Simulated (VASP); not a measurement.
# Ta4Ti (Pm-3m) in VASP: a series of runs

Runs on Ta4Ti. Level: PBE. Tasks: single point.

All numbers are computed with VASP 6.6.1; they aren't measurements. Logs are shortened: lines on timing, memory, paths and dates and some standing lists are left out, and cuts for length are marked.

## (1) The cell of the first run

It takes space group Pm-3m (No. 221, cubic). The conventional cell has a = 4.355 Å, b = 4.355 Å, c = 4.355 Å, α = 90.00°, β = 90.00°, γ = 90.00°. Within 2.9 Å of Ti (site symmetry m-3m) lie 6 Ta at 2.18 Å. Within 4.1 Å of Ta (site symmetry m-3m) lie 12 Ta at 3.08 Å and 8 Ti at 3.77 Å. Ta (site symmetry 4/mmm) has 2 Ti at 2.18 Å within 2.9 Å.

The cell was generated, and may not be a known phase.

## (2) Single point, PBE

The input, INCAR:

```
ALGO = Normal ; EDIFF = 1E-7
ENCUT = 520 ; GGA = PE
ISIF = 2 ; ISMEAR = 0
LASPH = True ; LCHARG = True
LELF = True ; LREAL = False
LVHAR = True ; LWAVE = False
NBANDS = 36 ; NELM = 60
PREC = Accurate ; SIGMA = 0.1
```

The input, KPOINTS:

```
k-points
0
Gamma
  4 4 4
```

The input, POSCAR:

```
Ta4Ti
1.0
    4.3548986200      0.0000000000      0.0000000000
    0.0000000000      4.3548986200      0.0000000000
    0.0000000000      0.0000000000      4.3548986200
Ti Ta
1 4
Direct
    0.5000000000      0.5000000000      0.5000000000
    0.0000000000      0.0000000000      0.0000000000
    0.5000000000      0.5000000000      0.0000000000
    0.5000000000      0.0000000000      0.5000000000
    0.0000000000      0.5000000000      0.5000000000
```

Potentials or basis: VASP PAW PBE potentials, release 64 (Ti_sv, Ta_pv).

Command:

```console
> cat potpaw_PBE.64/Ti_sv/POTCAR potpaw_PBE.64/Ta_pv/POTCAR > POTCAR
> mpirun -np 1 vasp_std > vasp.out
```

OUTCAR:

```text
EDIFF = 1E-7
   ENCUT = 520
   GGA = PE
   ISIF = 2
   ISMEAR = 0
   LASPH = True
   LREAL = False
   NELM = 60
   PREC = Accurate

 ion  position               nearest neighbor table
   1  0.500  0.500  0.500-   3 2.18   4 2.18   5 2.18   3 2.18   4 2.18   5 2.18
   2  0.000  0.000  0.000-   3 3.08   4 3.08   5 3.08   4 3.08   5 3.08   3 3.08   5 3.08   5 3.08
                             3 3.08   4 3.08   4 3.08   3 3.08
   3  0.500  0.500  0.000-   1 2.18   1 2.18   4 3.08   5 3.08   2 3.08   4 3.08   5 3.08   2 3.08
                             4 3.08   4 3.08   2 3.08   5 3.08   5 3.08   2 3.08
   4  0.500  0.000  0.500-   1 2.18   1 2.18   3 3.08   5 3.08   2 3.08   3 3.08   2 3.08   3 3.08
                             5 3.08   3 3.08   2 3.08   5 3.08   2 3.08   5 3.08
   5  0.000  0.500  0.500-   1 2.18   1 2.18   3 3.08   4 3.08   2 3.08   3 3.08   2 3.08   4 3.08
                             2 3.08   2 3.08   3 3.08   4 3.08   3 3.08   4 3.08

  LATTYP: Found a simple cubic cell.
 ALAT       =     4.3548986200

  Lattice vectors:

 A1 = (   4.3548986200,   0.0000000000,   0.0000000000)
 A2 = (   0.0000000000,   4.3548986200,   0.0000000000)
 A3 = (   0.0000000000,   0.0000000000,   4.3548986200)

Analysis of symmetry for initial positions (statically):
=====================================================================
 Subroutine PRICEL returns:
 Original cell was already a primitive cell.

 Routine SETGRP: Setting up the symmetry group for a
 simple cubic supercell.

 Subroutine GETGRP returns: Found 48 space group operations
 (whereof 48 operations were pure point group operations)
 out of a pool of 48 trial point group operations.

The static configuration has the point symmetry O_h .

Analysis of symmetry for dynamics (positions and initial velocities):
=====================================================================
 Subroutine PRICEL returns:
 Original cell was already a primitive cell.

 Routine SETGRP: Setting up the symmetry group for a
 simple cubic supercell.

 Subroutine GETGRP returns: Found 48 space group operations
 (whereof 48 operations were pure point group operations)
 out of a pool of 48 trial point group operations.

The dynamic configuration has the point symmetry O_h .

 Subroutine INISYM returns: Found 48 space group operations
 (whereof 48 operations are pure point group operations),
 and found     1 'primitive' translations

----------------------------------------------------------------------------------------

                                     Primitive cell

  volume of cell :      82.5913

  direct lattice vectors                    reciprocal lattice vectors
     4.354898620  0.000000000  0.000000000     0.229626471  0.000000000  0.000000000
     0.000000000  4.354898620  0.000000000     0.000000000  0.229626471  0.000000000
     0.000000000  0.000000000  4.354898620     0.000000000  0.000000000  0.229626471

  length of vectors
     4.354898620  4.354898620  4.354898620     0.229626471  0.229626471  0.229626471

  position of ions in fractional coordinates (direct lattice)
     0.500000000  0.500000000  0.500000000
     0.000000000  0.000000000  0.000000000
     0.500000000  0.500000000  0.000000000
     0.500000000  0.000000000  0.500000000
     0.000000000  0.500000000  0.500000000

  ion indices of the primitive-cell ions
   primitive index   ion index
                 1           1
                 2           2
                 3           3
                 4           4
                 5           5

----------------------------------------------------------------------------------------

 KPOINTS: k-points

Automatic generation of k-mesh.
 Grid dimensions read from file:
 generate k-points for:    4    4    4

 Generating k-lattice:

  Cartesian coordinates                     Fractional coordinates (reciprocal lattice)
     0.057406618  0.000000000  0.000000000     0.250000000  0.000000000  0.000000000
     0.000000000  0.057406618  0.000000000     0.000000000  0.250000000  0.000000000
     0.000000000  0.000000000  0.057406618     0.000000000  0.000000000  0.250000000

  Length of vectors
     0.057406618  0.057406618  0.057406618

  Shift w.r.t. Gamma in fractional coordinates (k-lattice)
     0.000000000  0.000000000  0.000000000

 Subroutine IBZKPT returns following result:
 ===========================================

 Found     10 irreducible k-points:

 Following reciprocal coordinates:
            Coordinates               Weight
  0.000000  0.000000  0.000000      1.000000
  0.250000  0.000000  0.000000      6.000000
  0.500000  0.000000  0.000000      3.000000
  0.250000  0.250000  0.000000     12.000000
  0.500000  0.250000  0.000000     12.000000
  0.500000  0.500000  0.000000      3.000000
  0.250000  0.250000  0.250000      8.000000
  0.500000  0.250000  0.250000     12.000000
  0.500000  0.500000  0.250000      6.000000
  0.500000  0.500000  0.500000      1.000000
   k-points           NKPTS =     10   k-points in BZ     NKDIM =     10   number of bands    NBANDS=     36
   number of dos      NEDOS =    301   number of ions     NIONS =      5
   total plane-waves  NPLWV =  32768
   dimension x,y,z NGX =    32 NGY =   32 NGZ =   32
   dimension x,y,z NGXF=    64 NGYF=   64 NGZF=   64
   ions per type =               1   4
   NGX,Y,Z   is equivalent  to a cutoff of  12.22, 12.22, 12.22 a.u.
   NGXF,Y,Z  is equivalent  to a cutoff of  24.43, 24.43, 24.43 a.u.
 SYSTEM =  unknown system
   PREC   = accura    normal or accurate (medium, high low for compatibility)
   ISTART =      0    job   : 0-new  1-cont  2-samecut
   ICHARG =      2    charge: 1-file 2-atom 10-const
   ISPIN  =      1    spin polarized calculation?
   LNONCOLLINEAR =      F non collinear calculations
   LSORBIT =      F    spin-orbit coupling
   LASPH  =      T    aspherical Exc in radial PAW
   ENCUT  =  520.0 eV  38.22 Ry    6.18 a.u.   8.10  8.10  8.10*2*pi/ulx,y,z
   NELM   =     60;   NELMIN=  2; NELMDL= -5     # of ELM steps
   EDIFF  = 0.1E-06   stopping-criterion for ELM
   LREAL  =      F    real-space projection
   EDIFFG = 0.1E-05   stopping-criterion for IOM
   NSW    =      0    number of steps for IOM
   IBRION =     -1    ionic relax: 0-MD 1-quasi-New 2-CG
   NFREE  =      0    steps in history (QN), initial steepest desc. (CG)
   ISIF   =      2    stress and relaxation
   ISYM   =      2    0-nonsym 1-usesym 2-fastsym
   POTIM  = 0.5000    time-step for ionic-motion
   TEBEG  =    0.0;   TEEND  =   0.0 temperature during run
   PSTRESS=    0.0 pullay stress
   NELECT =      56.0000    total number of electrons
   NUPDOWN=      -1.0000    fix difference up-down
   EMIN   =  10.00;   EMAX   =-10.00  energy-range for DOS
   EFERMI =   0.00;   METHOD = LEGACY
   ISMEAR =     0;   SIGMA  =   0.10  broadening in eV -4-tet -1-fermi 0-gaus
   EFERMI_NEDOS =   21; number of points for ismear=-14 and -15
   IALGO  =     38    algorithm
   IMIX   =      4    mixing-type and parameters
     AMIX     =   0.40;   BMIX     =  1.00
     AMIX_MAG =   1.60;   BMIX_MAG =  1.00
  volume/ion in A,a.u.               =      16.52       111.47
  Fermi-wavevector in a.u.,A,eV,Ry     =   1.438223  2.717847 28.143439  2.068484
  Thomas-Fermi vector in A             =   2.557213
   LORBIT       =      0    0 simple, 1 ext, 2 COOP (PROOUT), +10 PAW based schemes
   GGA     = PE    functional components
   LHFCALC =     F    Hartree Fock is set to
   AEXX    =    0.0000 exact exchange contribution
   IVDW    =     0    specifies the selected vdW correction
   LEPSILON=     F    determine dielectric tensor
   LRPA    =     F    only Hartree local field effects (RPA)
 non-spin polarized calculation
 Gauss-broadening in eV      SIGMA  =   0.10
  energy-cutoff  :      520.00
  volume of cell :       82.59
 maximum number of plane-waves:      2272
   NGX = 17   NGY = 17   NGZ = 17

 number of electron      56.0000034 magnetization

 Free energy of the ion-electron system (eV)
  ---------------------------------------------------
  ext. energy  EPLUGINS =         0.00000000
  ---------------------------------------------------
  free energy    TOTEN  =       -45.97812927 eV

  energy without entropy =      -45.93152190  energy(sigma->0) =      -45.95482558

 E-fermi :   6.7752     XC(G=0): -12.6746

 val. band max:        6.7602602381   @ k =   0.5000   0.2500   0.0000
 cond. band min:       6.8074054920   @ k =   0.2500   0.2500   0.0000
 fundamental gap:      0.0471452538
 Fermi energy:         6.7752172818

 k-point     1 :       0.0000    0.0000    0.0000
  band No.  band energies     occupation
      1     -48.1039      2.00000
      2     -28.8136      2.00000
      3     -28.8136      2.00000
      4     -28.8136      2.00000
      5     -27.7414      2.00000
      6     -27.7414      2.00000
[... 28 lines left out ...]
     35      12.2390      0.00000
     36      12.2468      0.00000

 k-point     2 :       0.2500    0.0000    0.0000
  band No.  band energies     occupation
      1     -48.1211      2.00000
      2     -28.7845      2.00000
      3     -28.7845      2.00000
      4     -28.3001      2.00000
      5     -27.7355      2.00000
      6     -27.7355      2.00000
[... 28 lines left out ...]
     35      10.7250      0.00000
     36      10.8707      0.00000

 k-point     3 :       0.5000    0.0000    0.0000
  band No.  band energies     occupation
      1     -48.1380      2.00000
      2     -28.7541      2.00000
      3     -28.7541      2.00000
      4     -27.7308      2.00000
      5     -27.7308      2.00000
      6     -27.7023      2.00000
[... 28 lines left out ...]
     35       9.5820      0.00000
     36      10.7343      0.00000

 k-point     4 :       0.2500    0.2500    0.0000
  band No.  band energies     occupation
      1     -48.1381      2.00000
      2     -28.7571      2.00000
      3     -28.2901      2.00000
      4     -28.2498      2.00000
      5     -27.7320      2.00000
      6     -27.7226      2.00000
[... 28 lines left out ...]
     35      10.5469      0.00000
     36      10.6158      0.00000

 k-point     5 :       0.5000    0.2500    0.0000
  band No.  band energies     occupation
      1     -48.1551      2.00000
      2     -28.7284      2.00000
      3     -28.2381      2.00000
      4     -27.7480      2.00000
      5     -27.7262      2.00000
      6     -27.7100      2.00000
[... 28 lines left out ...]
     35       9.7215      0.00000
     36      10.0813      0.00000

 k-point     6 :       0.5000    0.5000    0.0000
  band No.  band energies     occupation
      1     -48.1722      2.00000
      2     -28.7019      2.00000
      3     -27.7637      2.00000
      4     -27.7637      2.00000
      5     -27.6878      2.00000
      6     -27.4811      2.00000
[... 28 lines left out ...]
     35       9.2161      0.00000
     36       9.2161      0.00000

 k-point     7 :       0.2500    0.2500    0.2500
  band No.  band energies     occupation
      1     -48.1553      2.00000
      2     -28.2895      2.00000
      3     -28.2168      2.00000
      4     -28.2168      2.00000
      5     -27.7585      2.00000
      6     -27.7585      2.00000
[... 28 lines left out ...]
     35      11.0291      0.00000
     36      11.1990      0.00000

 k-point     8 :       0.5000    0.2500    0.2500
  band No.  band energies     occupation
      1     -48.1723      2.00000
      2     -28.2429      2.00000
      3     -28.1790      2.00000
      4     -27.7906      2.00000
      5     -27.7635      2.00000
      6     -27.7343      2.00000
[... 28 lines left out ...]
     35       9.5740      0.00000
     36      10.3815      0.00000

 k-point     9 :       0.5000    0.5000    0.2500
  band No.  band energies     occupation
      1     -48.1893      2.00000
      2     -28.1850      2.00000
      3     -27.8088      2.00000
      4     -27.8088      2.00000
      5     -27.7805      2.00000
      6     -27.4747      2.00000
[... 28 lines left out ...]
     35       9.7239      0.00000
     36       9.7686      0.00000

 k-point    10 :       0.5000    0.5000    0.5000
  band No.  band energies     occupation
      1     -48.2064      2.00000
      2     -27.8497      2.00000
      3     -27.8497      2.00000
      4     -27.8497      2.00000
      5     -27.5532      2.00000
      6     -27.3291      2.00000
[... 28 lines left out ...]
     35       9.7642      0.00000
     36       9.9706      0.00000

------------------------ aborting loop because EDIFF is reached ----------------------------------------

  FORCE on cell =-STRESS in cart. coord.  units (eV):
  Direction    XX          YY          ZZ          XY          YZ          ZX
  --------------------------------------------------------------------------------------
  -------------------------------------------------------------------------------------
  Total       21.5643129     21.5643129     21.5643129      0.0000000      0.0000000      0.0000000
  in kB      418.3233051    418.3233051    418.3233051      0.0000000      0.0000000      0.0000000
  external PRESSURE =     418.3233051 kB  Pullay stress =       0.0000000 kB

 VOLUME and BASIS-vectors are now :
 -----------------------------------------------------------------------------
  energy-cutoff  :      520.00
  volume of cell :       82.59
      direct lattice vectors                 reciprocal lattice vectors
     4.354898620  0.000000000  0.000000000     0.229626471  0.000000000  0.000000000
     0.000000000  4.354898620  0.000000000     0.000000000  0.229626471  0.000000000
     0.000000000  0.000000000  4.354898620     0.000000000  0.000000000  0.229626471

 POSITION                                       TOTAL-FORCE (eV/Angst)
 -----------------------------------------------------------------------------------
      2.17745      2.17745      2.17745         0.000000      0.000000      0.000000
      0.00000      0.00000      0.00000         0.000000      0.000000      0.000000
      2.17745      2.17745      0.00000         0.000000      0.000000      0.000000
      2.17745      0.00000      2.17745         0.000000      0.000000      0.000000
      0.00000      2.17745      2.17745         0.000000      0.000000      0.000000
 -----------------------------------------------------------------------------------
    total drift:                                0.000000     -0.000000     -0.000000

  FREE ENERGIE OF THE ION-ELECTRON SYSTEM (eV)
  ---------------------------------------------------
  free  energy   TOTEN  =       -45.9781292693 eV

  energy  without entropy=      -45.9315218996  energy(sigma->0) =      -45.95482558
```

Wall time 86 s (1 thread of Intel Xeon 8259CL, shared host); peak memory 0.18 GiB.

What came out:

```
Free energy            : -45.9781 eV
Pressure               : 41.8 GPa
Band gap on the k mesh : zero (bands 28 and 29 overlap by 0.29 eV)
```

Levels at points of the mesh, in eV from the Fermi level:
| k point | band 26 | band 27 | band 28 | band 29 | band 30 | band 31 |
| --- | --- | --- | --- | --- | --- | --- |
| (0.00, 0.00, 0.00) | -0.63 | -0.63 | -0.63 | 2.35 | 2.35 | 2.35 |
| (0.50, 0.00, 0.00) | -1.28 | -1.28 | -0.03 | 0.84 | 1.30 | 1.30 |
| (0.50, 0.50, 0.00) | -0.87 | -0.73 | -0.73 | 1.28 | 1.28 | 1.33 |
| (0.50, 0.50, 0.50) | -0.08 | 0.19 | 0.19 | 1.03 | 1.03 | 1.03 |

Caveat: the k points lie up to 0.36 Å⁻¹ apart; spin-orbit coupling is left out, which moves the levels of the heavy elements.

## (3) Single point, PBE

This run uses another cell than the first one, of 20.26 Å³/atom.

The input, INCAR:

```
SYSTEM = Ta4Ti
  PREC = Accurate
  ENCUT = 520
  EDIFF = 1E-6
  ISMEAR = 0
  SIGMA = 0.1
  LREAL = .False.
  LASPH = .True.
  NELM = 60
  ALGO = Fast
  ISIF = 2
  LWAVE = .False.
  LCHARG = .False.
  GGA = PE
  NBANDS = 36
```

The input, KPOINTS:

```
Automatic mesh
0
Gamma
  4 4 4
  0 0 0
```

POSCAR, as its differences from that of step 2:

```diff
@@ -2,5 +2,5 @@
 1.0
-    4.3548986200      0.0000000000      0.0000000000
-    0.0000000000      4.3548986200      0.0000000000
-    0.0000000000      0.0000000000      4.3548986200
+    4.6617377043      0.0000000000      0.0000000000
+    0.0000000000      4.6617377043      0.0000000000
+    0.0000000000      0.0000000000      4.6617377043
 Ti Ta
```

Potentials or basis: VASP PAW PBE potentials, release 64 (Ti_sv, Ta_pv).

Command:

```console
> cat potpaw_PBE.64/Ti_sv/POTCAR potpaw_PBE.64/Ta_pv/POTCAR > POTCAR
> mpirun -np 1 vasp_std > vasp.out
```

Wall time 5 min (1 thread of Intel Xeon 8259CL, shared host); peak memory 0.22 GiB.

Results (log left out):

```yaml
Free_energy: -48.0613 eV
Pressure: 0.1 GPa
Band_gap_on_the_k_mesh: zero (bands 28 and 29 overlap by 0.43 eV)
```

Levels at points of the mesh, in eV from the Fermi level:
```csv
k point,band 26,band 27,band 28,band 29,band 30,band 31
"(0.00, 0.00, 0.00)",-0.33,-0.33,-0.33,1.58,1.58,1.58
"(0.50, 0.00, 0.00)",-1.03,-1.03,0.03,0.66,1.19,1.19
"(0.50, 0.50, 0.00)",-0.53,-0.41,-0.41,1.14,1.14,1.18
"(0.50, 0.50, 0.50)",0.19,0.28,0.28,0.59,0.59,0.59
```

Caveat: spin-orbit coupling is left out, which moves the levels of the heavy elements.

The gap in the log of VASP goes by the Fermi energy; the results here count the filled bands.